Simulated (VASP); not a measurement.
# H (Cmcm) in VASP: single point with r2SCAN

Aim: the single point of H with r2SCAN.

Program: VASP 6.6.1. These are calculated values, not measurements. Logs are shortened: lines on timing, memory, paths and dates and some standing lists are left out, and cuts for length are marked.

## Step 1: The cell of the first run

It takes space group Cmcm (No. 63, orthorhombic). Conventional cell: a = 3.373 Å, b = 5.589 Å, c = 6.459 Å, α = 90.00°, β = 90.00°, γ = 90.00°. Within 1.0 Å of H (site symmetry m) lie 1 H at 0.76 Å.

## Step 2: Single point, r2SCAN (strained)

POSCAR

```
H
1.0
    1.6864810634     -2.7945716931      0.0000000000
    1.6864810634      2.7945716931      0.0000000000
    0.0000000000      0.0000000000      6.4591115736
H
4
Direct
    0.5678085000      0.4321915000      0.9995149500
    0.4321915000      0.5678085000      0.0004850500
    0.4321915000      0.5678085000      0.4995149500
    0.5678085000      0.4321915000      0.5004850500
```

INCAR.step1

```
PREC = Accurate
ENCUT = 550
ISMEAR = 0
SIGMA = 0.02
LREAL = F
LASPH = T
NELM = 120
NBANDS = 10
GGA = PE
ALGO = Normal
EDIFF = 1E-5
LWAVE = T
LCHARG = F
GGA_COMPAT = F
```

INCAR.step2

```
PREC = Accurate
ENCUT = 550
EDIFF = 1E-6
ISMEAR = 0
SIGMA = 0.02
LREAL = F
LASPH = T
NELM = 120
ALGO = Normal
ISIF = 2
LWAVE = F
LCHARG = F
METAGGA = R2SCAN
LMIXTAU = T
NBANDS = 10
ISTART = 1
GGA_COMPAT = F
```

KPOINTS

```
regular mesh
0
Gamma
  8 8 4
```

Potentials or basis: VASP PAW PBE potentials, release 64 (H).

Run with:

```bash
> cat potpaw_PBE.64/H/POTCAR > POTCAR
> cp INCAR.step1 INCAR
> mpirun -np 1 vasp_std > vasp.out
> cp INCAR.step2 INCAR
> mpirun -np 1 vasp_std > vasp.out
```

OUTCAR:

```text
PREC = Accurate
   ENCUT = 550
   EDIFF = 1E-6
   ISMEAR = 0
   LREAL = F
   LASPH = T
   NELM = 120
   ISIF = 2
   METAGGA = R2SCAN
   ISTART = 1

 ion  position               nearest neighbor table
   1  0.568  0.432  1.000-   2 0.76
   2  0.432  0.568  0.000-   1 0.76
   3  0.432  0.568  0.500-   4 0.76
   4  0.568  0.432  0.500-   3 0.76

  LATTYP: Found a base centered orthorhombic cell.
 ALAT       =     3.3729621268
 B/A-ratio  =     1.6570430310
 C/A-ratio  =     1.9149671211

  Lattice vectors:

 A1 = (   1.6864810634,  -2.7945716931,   0.0000000000)
 A2 = (   1.6864810634,   2.7945716931,   0.0000000000)
 A3 = (   0.0000000000,   0.0000000000,   6.4591115736)

Analysis of symmetry for initial positions (statically):
=====================================================================
 Subroutine PRICEL returns:
 Original cell was already a primitive cell.

 Routine SETGRP: Setting up the symmetry group for a
 base centered orthorhombic supercell.

 Subroutine GETGRP returns: Found  8 space group operations
 (whereof  4 operations were pure point group operations)
 out of a pool of  8 trial point group operations.

The static configuration has the point symmetry C_2h.
 The point group associated with its full space group is D_2h.

Analysis of symmetry for dynamics (positions and initial velocities):
=====================================================================
 Subroutine PRICEL returns:
 Original cell was already a primitive cell.

 Routine SETGRP: Setting up the symmetry group for a
 base centered orthorhombic supercell.

 Subroutine GETGRP returns: Found  8 space group operations
 (whereof  4 operations were pure point group operations)
 out of a pool of  8 trial point group operations.

The dynamic configuration has the point symmetry C_2h.
 The point group associated with its full space group is D_2h.

 Subroutine INISYM returns: Found  8 space group operations
 (whereof  4 operations are pure point group operations),
 and found     1 'primitive' translations

----------------------------------------------------------------------------------------

                                     Primitive cell

  volume of cell :      60.8835

  direct lattice vectors                    reciprocal lattice vectors
     1.686481063 -2.794571693  0.000000000     0.296475312 -0.178918294  0.000000000
     1.686481063  2.794571693  0.000000000     0.296475312  0.178918294  0.000000000
     0.000000000  0.000000000  6.459111574     0.000000000  0.000000000  0.154820054
[... 93 lines left out ...]
   NFREE  =      0    steps in history (QN), initial steepest desc. (CG)
   ISIF   =      2    stress and relaxation
   ISYM   =      2    0-nonsym 1-usesym 2-fastsym
   POTIM  = 0.5000    time-step for ionic-motion
   TEBEG  =    0.0;   TEEND  =   0.0 temperature during run
   PSTRESS=    0.0 pullay stress
   NELECT =       4.0000    total number of electrons
   NUPDOWN=      -1.0000    fix difference up-down
   EMIN   =  10.00;   EMAX   =-10.00  energy-range for DOS
   EFERMI =   0.00;   METHOD = LEGACY
   ISMEAR =     0;   SIGMA  =   0.02  broadening in eV -4-tet -1-fermi 0-gaus
   EFERMI_NEDOS =   21; number of points for ismear=-14 and -15
   IALGO  =     38    algorithm
   IMIX   =      4    mixing-type and parameters
     AMIX     =   0.40;   BMIX     =  1.00
     AMIX_MAG =   1.60;   BMIX_MAG =  1.00
  volume/ion in A,a.u.               =      15.22       102.72
  Fermi-wavevector in a.u.,A,eV,Ry     =   0.660584  1.248324  5.937198  0.436372
  Thomas-Fermi vector in A             =   1.733078
   LORBIT       =      0    0 simple, 1 ext, 2 COOP (PROOUT), +10 PAW based schemes
   METAGGA = R2SCAN    functional components
   LHFCALC =     F    Hartree Fock is set to
   AEXX    =    0.0000 exact exchange contribution
   IVDW    =     0    specifies the selected vdW correction
   LEPSILON=     F    determine dielectric tensor
   LRPA    =     F    only Hartree local field effects (RPA)
 non-spin polarized calculation
 Gauss-broadening in eV      SIGMA  =   0.02
  energy-cutoff  :      550.00
  volume of cell :       60.88
 maximum number of plane-waves:      1802
 NGX is ok and might be reduce to    28

 number of electron       4.0000000 magnetization

 Free energy of the ion-electron system (eV)
  ---------------------------------------------------
  ext. energy  EPLUGINS =         0.00000000
  ---------------------------------------------------
  free energy    TOTEN  =       -13.78245968 eV

  energy without entropy =      -13.78245968  energy(sigma->0) =      -13.78245968

 E-fermi :  -8.9993     XC(G=0):  -4.5403

 val. band max:       -9.0940914092   @ k =   0.3750   0.3750   0.0000
 cond. band min:      -0.0652046159   @ k =   0.5000   0.5000   0.0000
 fundamental gap:      9.0288867933
 Fermi energy:        -8.9993292061

 k-point     1 :       0.0000    0.0000    0.0000
  band No.  band energies     occupation
      1     -10.7937      2.00000
      2     -10.1778      2.00000
      3       1.0760      0.00000
      4       4.0252      0.00000
      5       7.8781      0.00000
      6       8.6199      0.00000
      7       8.8117      0.00000
      8      10.0721      0.00000
      9      12.7595      0.00000
     10      13.4258      0.00000
[... 287 lines left out ...]
 k-point    24 :       0.2500    0.0000    0.2500
  band No.  band energies     occupation
      1     -10.2530      2.00000
      2      -9.8704      2.00000
      3       2.4136      0.00000
      4       2.6120      0.00000
      5       5.0701      0.00000
      6       6.7226      0.00000
      7       8.9209      0.00000
      8       9.1077      0.00000
      9      10.9634      0.00000
     10      11.7304      0.00000

 [... further k-points ...]
[... 5 lines left out ...]
  --------------------------------------------------------------------------------------
  -------------------------------------------------------------------------------------
  Total        0.0259896     -0.8626220      0.0315520      0.0000000      0.0000000      0.0000000
  in kB        0.6839284    -22.7003004      0.8303064      0.0000000      0.0000000      0.0000000
  external PRESSURE =      -7.0620219 kB  Pullay stress =       0.0000000 kB

 VOLUME and BASIS-vectors are now :
 -----------------------------------------------------------------------------
  energy-cutoff  :      550.00
  volume of cell :       60.88
      direct lattice vectors                 reciprocal lattice vectors
     1.686481063 -2.794571693  0.000000000     0.296475312 -0.178918294  0.000000000
     1.686481063  2.794571693  0.000000000     0.296475312  0.178918294  0.000000000
     0.000000000  0.000000000  6.459111574     0.000000000  0.000000000  0.154820054

 POSITION                                       TOTAL-FORCE (eV/Angst)
 -----------------------------------------------------------------------------------
      1.68648     -0.37899      6.45598         0.000000      0.578254      0.004469
      1.68648      0.37899      0.00313         0.000000     -0.578254     -0.004469
      1.68648      0.37899      3.22642         0.000000     -0.578254      0.004469
      1.68648     -0.37899      3.23269         0.000000      0.578254     -0.004469
 -----------------------------------------------------------------------------------
    total drift:                                0.000000      0.000000      0.000000

  FREE ENERGIE OF THE ION-ELECTRON SYSTEM (eV)
  ---------------------------------------------------
  free  energy   TOTEN  =       -13.7824596750 eV

  energy  without entropy=      -13.7824596750  energy(sigma->0) =      -13.78245968
```

OUTCAR.step1:

```text
PREC = Accurate
   ENCUT = 550
   ISMEAR = 0
   LREAL = F
[... 545 lines left out ...]
      1.68648     -0.37899      6.45598         0.000000      0.280140      0.002042
      1.68648      0.37899      0.00313         0.000000     -0.280140     -0.002042
      1.68648      0.37899      3.22642         0.000000     -0.280140      0.002042
      1.68648     -0.37899      3.23269         0.000000      0.280140     -0.002042
 -----------------------------------------------------------------------------------
    total drift:                                0.000000      0.000000      0.000000

  FREE ENERGIE OF THE ION-ELECTRON SYSTEM (eV)
  ---------------------------------------------------
  free  energy   TOTEN  =       -13.5662327545 eV

  energy  without entropy=      -13.5662327545  energy(sigma->0) =      -13.56623275
```

Wall time 2.4 min (1 thread of Intel Xeon 8481C, shared host); peak memory 0.2 GiB.

What came out:

- Free energy: -13.7825 eV
- Pressure: -0.7 GPa
- Largest force: 0.578 eV/Å
- Band gap on the k mesh: 9.03 eV

Forces in eV/Å, atoms in the order of the input:
```
H    0.000  0.578  0.004
H    0.000 -0.578 -0.004
H    0.000 -0.578  0.004
H    0.000  0.578 -0.004
```

Levels at points of the mesh, in eV from the valence-band top:
```tsv
k point	band 1	band 2	band 3	band 4	band 5	band 6	band 7
(0.00, 0.00, 0.00)	-1.70	-1.08	10.17	13.12	16.97	17.71	17.91
(0.50, 0.00, 0.00)	-0.68	-0.24	10.02	12.17	13.99	15.71	16.34
(0.50, 0.50, 0.00)	-0.42	0.00	9.03	10.81	14.49	15.75	16.37
(0.00, 0.00, 0.50)	-1.41	-1.41	11.58	11.58	17.32	17.32	17.88
(0.50, 0.00, 0.50)	-0.47	-0.47	10.80	10.80	15.44	15.44	16.74
(0.50, 0.50, 0.50)	-0.22	-0.22	9.73	9.73	15.67	15.67	18.56
```

Caveat: the cell differs from its parent crystal (strained); the PAW data sets were made with another functional, which shifts forces and pressure a little. A k mesh can miss the band edges.
